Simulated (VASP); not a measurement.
TiO: single point with r2SCAN0

TiO:

```xyz
2
Lattice="0.0000 2.4693 2.4693 2.4693 0.0000 2.4693 2.4693 2.4693 0.0000" Properties=species:S:1:pos:R:3 pbc="T T T"
Ti    0.0000    0.0000    0.0000
O     1.2346    1.2346    1.2346
```

| Property | Result |
| --- | --- |
| Program | VASP 6.6.1 |
| Task | single point |
| Functional | r2SCAN0 |
| Potentials or basis | VASP PAW PBE potentials, release 64 (Ti_sv, O) |
| Cutoff | 580 eV |
| k mesh | 5 × 5 × 5 |
| Occupations | fermi-dirac, width 0.05 eV |
| Spin | no spin polarisation |

```json
{
 "Pressure": "-27.7 GPa",
 "Band gap on the k mesh": "0.96 eV (least direct gap 1.06 eV)"
}
```

Levels at points of the mesh, in eV from the valence-band top:
```csv
k point,band 7,band 8,band 9,band 10,band 11,band 12
"(0.00, 0.00, 0.00)",-7.65,-7.65,-1.69,1.72,1.73,3.37
```

Wall time 28 min on 1 thread of Oxide Virtual Turin-like Processor, on a shared host, peak memory 0.15 GiB.

Caveat: the k points lie up to 0.44 Å⁻¹ apart; the PAW data sets were made with another functional, which shifts forces and pressure a little; an odd mesh through Γ misses points on the zone boundary, where band edges can lie.
